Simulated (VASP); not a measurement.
# Al2B3N5 (Cm) in VASP: a series of runs

Al2B3N5 is run at these levels: PBE; tasks: single point, relaxation of cell and atoms.

Program: VASP 6.6.1. These are calculated values, not measurements. Logs are shortened: lines on timing, memory, paths and dates and some standing lists are left out, and cuts for length are marked.

## 1. The cell of the first run

The structure is monoclinic, space group Cm (No. 8). Conventional cell: a = 4.550 Å, b = 13.135 Å, c = 3.852 Å, α = 90.00°, β = 113.19°, γ = 90.00°. Within 2.0 Å of Al (site symmetry 1) lie 3 N at 1.52 Å. Within 2.0 Å of B (site symmetry 1) lie 3 N at 1.52 Å. Within 2.0 Å of B (site symmetry m) lie 3 N at 1.52 Å. N (site symmetry 1) has 2 B at 1.52 Å and 1 Al at 1.52 Å within 2.0 Å. N (site symmetry m) has 3 B at 1.52 Å within 2.0 Å. N (site symmetry 1) has 2 Al at 1.52 Å and 1 B at 1.52 Å within 2.0 Å.

## 2. Single point, PBE

File INCAR:

```
SYSTEM = Al2B3N5
ALGO = Normal
EDIFF = 1E-6
ENCUT = 520
GGA = PE
ISIF = 2
ISMEAR = 0
LASPH = .TRUE.
LCHARG = .FALSE.
LREAL = .FALSE.
LWAVE = .FALSE.
NBANDS = 31
NELM = 80
PREC = Accurate
SIGMA = 0.1
```

File KPOINTS:

```
k-points
0
G
  4 4 6
  0 0 0
```

File POSCAR:

```
Al2B3N5
1.0
    2.2750511300     -6.5675069000      0.0000000000
    2.2750511300      6.5675069000      0.0000000000
   -1.5167007500      0.0000000000      3.5411052500
Al B N
2 3 5
Direct
    0.5996712200      0.1996712200      0.9990136600
    0.1996712200      0.5996712200      0.9990136600
    0.7996712200      0.9996712200      0.9990136600
    0.3996712200      0.3996712200      0.9990136600
    0.9996712200      0.7996712200      0.9990136600
    0.1327617900      0.3327617900      0.9982853800
    0.7327617900      0.7327617900      0.9982853800
    0.3327617900      0.1327617900      0.9982853800
    0.9327617900      0.5327617900      0.9982853800
    0.5327617900      0.9327617900      0.9982853800
```

Potentials or basis: VASP PAW PBE potentials, release 64 (Al, B, N).

Run with:

```sh
> cat potpaw_PBE.64/Al/POTCAR potpaw_PBE.64/B/POTCAR potpaw_PBE.64/N/POTCAR > POTCAR
> mpirun -np 1 vasp_std > vasp.out
```

OUTCAR:

```text
SYSTEM = Al2B3N5
   EDIFF = 1E-6
   ENCUT = 520
   GGA = PE
   ISIF = 2
   ISMEAR = 0
   LASPH = .TRUE.
   LREAL = .FALSE.
   NELM = 80
   PREC = Accurate

 ion  position               nearest neighbor table
   1  0.600  0.200  0.999-   9 1.52   8 1.52  10 1.52   4 2.63   3 2.63   5 2.63   5 2.63   2 2.63
                             2 2.63
   2  0.200  0.600  0.999-  10 1.52   9 1.52   6 1.52   5 2.63   4 2.63   3 2.63   3 2.63   1 2.63
                             1 2.63
   3  0.800  1.000  0.999-   6 1.52  10 1.52   7 1.52   1 2.63   2 2.63   2 2.63
   4  0.400  0.400  0.999-   7 1.52   6 1.52   8 1.52   2 2.63   1 2.63
   5  1.000  0.800  0.999-   8 1.52   9 1.52   7 1.52   2 2.63   1 2.63   1 2.63
   6  0.133  0.333  0.998-   3 1.52   4 1.52   2 1.52
   7  0.733  0.733  0.998-   4 1.52   3 1.52   5 1.52
   8  0.333  0.133  0.998-   5 1.52   4 1.52   1 1.52
   9  0.933  0.533  0.998-   1 1.52   5 1.52   2 1.52
  10  0.533  0.933  0.998-   2 1.52   3 1.52   1 1.52

  LATTYP: Found a base centered monoclinic cell.
 ALAT       =     4.5501022600
 B/A-ratio  =     2.8867513408
 C/A-ratio  =     0.8466286819
 COS(beta)  =    -0.3937184503

  Lattice vectors:

 A1 = (   2.2750511300,  -6.5675069000,   0.0000000000)
 A2 = (   2.2750511300,   6.5675069000,   0.0000000000)
 A3 = (  -1.5167007500,   0.0000000000,   3.5411052500)

Analysis of symmetry for initial positions (statically):
=====================================================================
 Subroutine PRICEL returns:
 Original cell was already a primitive cell.

 Routine SETGRP: Setting up the symmetry group for a
 base centered monoclinic supercell.

 Subroutine GETGRP returns: Found  2 space group operations
 (whereof  2 operations were pure point group operations)
 out of a pool of  4 trial point group operations.

The static configuration has the point symmetry C_1h.

Analysis of symmetry for dynamics (positions and initial velocities):
=====================================================================
 Subroutine PRICEL returns:
 Original cell was already a primitive cell.

 Routine SETGRP: Setting up the symmetry group for a
 base centered monoclinic supercell.

 Subroutine GETGRP returns: Found  2 space group operations
 (whereof  2 operations were pure point group operations)
 out of a pool of  4 trial point group operations.

The dynamic configuration has the point symmetry C_1h.

 Subroutine INISYM returns: Found  2 space group operations
 (whereof  2 operations are pure point group operations),
 and found     1 'primitive' translations

----------------------------------------------------------------------------------------

                                     Primitive cell

  volume of cell :     105.8182

  direct lattice vectors                    reciprocal lattice vectors
     2.275051130 -6.567506900  0.000000000     0.219775280 -0.076132391  0.094132569
     2.275051130  6.567506900  0.000000000     0.219775280  0.076132391  0.094132569
    -1.516700750  0.000000000  3.541105250     0.000000000  0.000000000  0.282397706

  length of vectors
     6.950395998  6.950395998  3.852247079     0.250914837  0.250914837  0.282397706

  position of ions in fractional coordinates (direct lattice)
     0.599671220  0.199671220  0.999013660
     0.199671220  0.599671220  0.999013660
     0.799671220  0.999671220  0.999013660
     0.399671220  0.399671220  0.999013660
     0.999671220  0.799671220  0.999013660
     0.132761790  0.332761790  0.998285380
     0.732761790  0.732761790  0.998285380
     0.332761790  0.132761790  0.998285380
     0.932761790  0.532761790  0.998285380
     0.532761790  0.932761790  0.998285380

  ion indices of the primitive-cell ions
   primitive index   ion index
                 1           1
                 2           2
                 3           3
                 4           4
                 5           5
                 6           6
                 7           7
                 8           8
                 9           9
                10          10

----------------------------------------------------------------------------------------

 KPOINTS: k-points

Automatic generation of k-mesh.
 Grid dimensions read from file:
 generate k-points for:    4    4    6

 Generating k-lattice:

  Cartesian coordinates                     Fractional coordinates (reciprocal lattice)
     0.054943820 -0.019033098  0.023533142     0.250000000  0.000000000  0.000000000
     0.054943820  0.019033098  0.023533142     0.000000000  0.250000000  0.000000000
     0.000000000  0.000000000  0.047066284     0.000000000  0.000000000  0.166666667

  Length of vectors
     0.062728709  0.062728709  0.047066284

  Shift w.r.t. Gamma in fractional coordinates (k-lattice)
     0.000000000  0.000000000  0.000000000

 -----------------------------------------------------------------------------
|                                                                             |
|           W    W    AA    RRRRR   N    N  II  N    N   GGGG   !!!           |
|           W    W   A  A   R    R  NN   N  II  NN   N  G    G  !!!           |
|           W    W  A    A  R    R  N N  N  II  N N  N  G       !!!           |
|           W WW W  AAAAAA  RRRRR   N  N N  II  N  N N  G  GGG   !            |
|           WW  WW  A    A  R   R   N   NN  II  N   NN  G    G                |
|           W    W  A    A  R    R  N    N  II  N    N   GGGG   !!!           |
|                                                                             |
|     Your reciprocal lattice and k-lattice belong to different lattice       |
|     classes:                                                                |
|                                                                             |
|        The reciprocal lattice is base-centered monoclinic,                  |
|        whereas your k-lattice is body-centered orthorhombic.                |
|                                                                             |
|     Results are often still useful ...                                      |
|                                                                             |
 -----------------------------------------------------------------------------

 Subroutine IBZKPT returns following result:
 ===========================================

 Found     34 irreducible k-points:

 Following reciprocal coordinates:
            Coordinates               Weight
  0.000000  0.000000  0.000000      1.000000
  0.250000  0.000000  0.000000      4.000000
  0.500000  0.000000  0.000000      2.000000
  0.250000  0.250000  0.000000      2.000000
  0.500000  0.250000  0.000000      4.000000
 -0.250000  0.250000  0.000000      2.000000
[... 16 lines left out ...]
  0.500000  0.250000  0.333333      4.000000
 -0.250000  0.250000  0.333333      4.000000
 [... further k-points ...]
   k-points           NKPTS =     34   k-points in BZ     NKDIM =     34   number of bands    NBANDS=     31
   number of dos      NEDOS =    301   number of ions     NIONS =     10
   total plane-waves  NPLWV =  87480
   dimension x,y,z NGX =    54 NGY =   54 NGZ =   30
   dimension x,y,z NGXF=   108 NGYF=  108 NGZF=   60
   ions per type =               2   3   5
   NGX,Y,Z   is equivalent  to a cutoff of  12.92, 12.92, 12.95 a.u.
   NGXF,Y,Z  is equivalent  to a cutoff of  25.83, 25.83, 25.89 a.u.
 SYSTEM =  Al2B3N5
   PREC   = accura    normal or accurate (medium, high low for compatibility)
   ISTART =      0    job   : 0-new  1-cont  2-samecut
   ICHARG =      2    charge: 1-file 2-atom 10-const
   ISPIN  =      1    spin polarized calculation?
   LNONCOLLINEAR =      F non collinear calculations
   LSORBIT =      F    spin-orbit coupling
   LASPH  =      T    aspherical Exc in radial PAW
   ENCUT  =  520.0 eV  38.22 Ry    6.18 a.u.  12.92 12.92  7.16*2*pi/ulx,y,z
   NELM   =     80;   NELMIN=  2; NELMDL= -5     # of ELM steps
   EDIFF  = 0.1E-05   stopping-criterion for ELM
   LREAL  =      F    real-space projection
   EDIFFG = 0.1E-04   stopping-criterion for IOM
   NSW    =      0    number of steps for IOM
   IBRION =     -1    ionic relax: 0-MD 1-quasi-New 2-CG
   NFREE  =      0    steps in history (QN), initial steepest desc. (CG)
   ISIF   =      2    stress and relaxation
   ISYM   =      2    0-nonsym 1-usesym 2-fastsym
   POTIM  = 0.5000    time-step for ionic-motion
   TEBEG  =    0.0;   TEEND  =   0.0 temperature during run
   PSTRESS=    0.0 pullay stress
   NELECT =      40.0000    total number of electrons
   NUPDOWN=      -1.0000    fix difference up-down
   EMIN   =  10.00;   EMAX   =-10.00  energy-range for DOS
   EFERMI =   0.00;   METHOD = LEGACY
   ISMEAR =     0;   SIGMA  =   0.10  broadening in eV -4-tet -1-fermi 0-gaus
   EFERMI_NEDOS =   21; number of points for ismear=-14 and -15
   IALGO  =     38    algorithm
   IMIX   =      4    mixing-type and parameters
     AMIX     =   0.40;   BMIX     =  1.00
     AMIX_MAG =   1.60;   BMIX_MAG =  1.00
  volume/ion in A,a.u.               =      10.58        71.41
  Fermi-wavevector in a.u.,A,eV,Ry     =   1.183699  2.236867 19.063716  1.401144
  Thomas-Fermi vector in A             =   2.319928
   LORBIT       =      0    0 simple, 1 ext, 2 COOP (PROOUT), +10 PAW based schemes
   GGA     = PE    functional components
   LHFCALC =     F    Hartree Fock is set to
   AEXX    =    0.0000 exact exchange contribution
   IVDW    =     0    specifies the selected vdW correction
   LEPSILON=     F    determine dielectric tensor
   LRPA    =     F    only Hartree local field effects (RPA)
 non-spin polarized calculation
 Gauss-broadening in eV      SIGMA  =   0.10
  energy-cutoff  :      520.00
  volume of cell :      105.82
 maximum number of plane-waves:      2865
 NGX is ok and might be reduce to    54

 number of electron      40.0000001 magnetization

 Free energy of the ion-electron system (eV)
  ---------------------------------------------------
  ext. energy  EPLUGINS =         0.00000000
  ---------------------------------------------------
  free energy    TOTEN  =       -70.29403287 eV

  energy without entropy =      -70.29403287  energy(sigma->0) =      -70.29403287

 E-fermi :   3.1643     XC(G=0):  -9.6777

 val. band max:        2.7385362653   @ k =   0.5000   0.5000   0.0000
 cond. band min:       6.2717803673   @ k =   0.0000   0.0000   0.0000
 fundamental gap:      3.5332441019
 Fermi energy:         3.1642822504

 k-point     1 :       0.0000    0.0000    0.0000
  band No.  band energies     occupation
      1     -13.6928      2.00000
      2     -11.7539      2.00000
      3     -11.7521      2.00000
      4     -10.6617      2.00000
      5     -10.4919      2.00000
      6      -4.6002      2.00000
[... 23 lines left out ...]
     30      13.9035      0.00000
     31      13.9641      0.00000

 k-point     2 :       0.2500    0.0000    0.0000
  band No.  band energies     occupation
      1     -13.3653      2.00000
      2     -11.9242      2.00000
      3     -11.3240      2.00000
      4     -11.1848      2.00000
      5     -10.9080      2.00000
      6      -4.2319      2.00000
[... 23 lines left out ...]
     30      13.4867      0.00000
     31      14.1267      0.00000

 k-point     3 :       0.5000    0.0000    0.0000
  band No.  band energies     occupation
      1     -12.5283      2.00000
      2     -12.3887      2.00000
      3     -11.6631      2.00000
      4     -11.5085      2.00000
      5     -10.8743      2.00000
      6      -4.8210      2.00000
[... 703 lines left out ...]
     30      13.7349      0.00000
     31      14.1447      0.00000

 k-point    24 :      -0.2500    0.2500    0.3333
  band No.  band energies     occupation
      1     -13.4039      2.00000
      2     -12.3810      2.00000
      3     -10.9427      2.00000
      4     -10.8013      2.00000
      5     -10.4181      2.00000
      6      -4.8398      2.00000
[... 23 lines left out ...]
     30      13.6852      0.00000
     31      14.1422      0.00000

 [... further k-points ...]

------------------------ aborting loop because EDIFF is reached ----------------------------------------

  FORCE on cell =-STRESS in cart. coord.  units (eV):
  Direction    XX          YY          ZZ          XY          YZ          ZX
  --------------------------------------------------------------------------------------
  -------------------------------------------------------------------------------------
  Total       48.6730318     49.2549244      0.4812637      0.0000000      0.0000000     -0.0497973
  in kB      736.9507256    745.7610706      7.2867380      0.0000000      0.0000000     -0.7539726
  external PRESSURE =     496.6661781 kB  Pullay stress =       0.0000000 kB

 VOLUME and BASIS-vectors are now :
 -----------------------------------------------------------------------------
  energy-cutoff  :      520.00
  volume of cell :      105.82
      direct lattice vectors                 reciprocal lattice vectors
     2.275051130 -6.567506900  0.000000000     0.219775280 -0.076132391  0.094132569
     2.275051130  6.567506900  0.000000000     0.219775280  0.076132391  0.094132569
    -1.516700750  0.000000000  3.541105250     0.000000000  0.000000000  0.282397706

 POSITION                                       TOTAL-FORCE (eV/Angst)
 -----------------------------------------------------------------------------------
      0.30334     -2.62700      3.53761         0.428634      0.177709      0.085015
      0.30334      2.62700      3.53761         0.428634     -0.177709      0.085015
      2.57839      1.31350      3.53761         0.062040     -0.598177     -0.006259
      0.30334      0.00000      3.53761        -0.892342      0.000000     -0.006004
      2.57839     -1.31350      3.53761         0.062040      0.598177     -0.006259
     -0.45501      1.31350      3.53503        -7.251107    -12.441987      0.020342
      1.82004      0.00000      3.53503        -0.088609      0.000000     -0.001427
     -0.45501     -1.31350      3.53503        -7.251107     12.441987      0.020342
      1.82004     -2.62700      3.53503         7.250909     12.433006     -0.095382
      1.82004      2.62700      3.53503         7.250909    -12.433006     -0.095382
 -----------------------------------------------------------------------------------
    total drift:                                0.000335     -0.000000      0.000019

  FREE ENERGIE OF THE ION-ELECTRON SYSTEM (eV)
  ---------------------------------------------------
  free  energy   TOTEN  =       -70.2940328657 eV

  energy  without entropy=      -70.2940328657  energy(sigma->0) =      -70.29403287
```

It took 84 s on 1 thread of AMD EPYC 9R45 (Zen 5), shared host; peak memory 0.29 GiB.

What came out:

```yaml
Free_energy: -70.2940 eV
Pressure: 49.7 GPa
Largest_force: 14.401 eV/Å
Band_gap_on_the_k_mesh: 3.53 eV (least direct gap 3.85 eV)
```

Forces on the atoms (eV/Å):
```
Al    0.429   0.178   0.085
Al    0.429  -0.178   0.085
B     0.062  -0.598  -0.006
B    -0.892   0.000  -0.006
B     0.062   0.598  -0.006
N    -7.251 -12.442   0.020
N    -0.089   0.000  -0.001
N    -7.251  12.442   0.020
N     7.251  12.433  -0.095
N     7.251 -12.433  -0.095
```

Levels at points of the mesh, in eV from the valence-band top:
| k point | band 16 | band 17 | band 18 | band 19 | band 20 | band 21 | band 22 | band 23 | band 24 | band 25 |
| --- | --- | --- | --- | --- | --- | --- | --- | --- | --- | --- |
| (0.00, 0.00, 0.00) | -1.21 | -0.72 | -0.71 | -0.61 | -0.32 | 3.53 | 4.43 | 5.14 | 7.25 | 7.40 |
| (0.50, 0.00, 0.00) | -1.94 | -1.74 | -1.61 | -1.10 | -0.52 | 5.37 | 6.01 | 6.11 | 6.62 | 6.98 |
| (0.50, 0.50, 0.00) | -1.26 | -1.18 | -1.16 | -0.17 | 0.00 | 3.97 | 4.04 | 5.38 | 5.57 | 6.97 |
| (0.00, 0.00, 0.50) | -2.54 | -0.73 | -0.64 | -0.46 | -0.05 | 4.93 | 5.81 | 7.06 | 7.91 | 8.85 |
| (0.50, 0.00, 0.50) | -2.16 | -1.90 | -1.81 | -1.64 | -1.02 | 4.43 | 5.90 | 6.37 | 7.38 | 7.53 |
| (0.50, 0.50, 0.50) | -1.26 | -1.17 | -0.89 | -0.56 | -0.14 | 4.56 | 5.12 | 7.21 | 8.30 | 8.58 |

Caveat: the stress differs along the axes, from 1 to 75 GPa; forces of over 1 eV/Å act on the atoms, so gaps and moduli don't describe the material at rest. A k mesh can miss the band edges.

(Continued in part 2 of 2.)
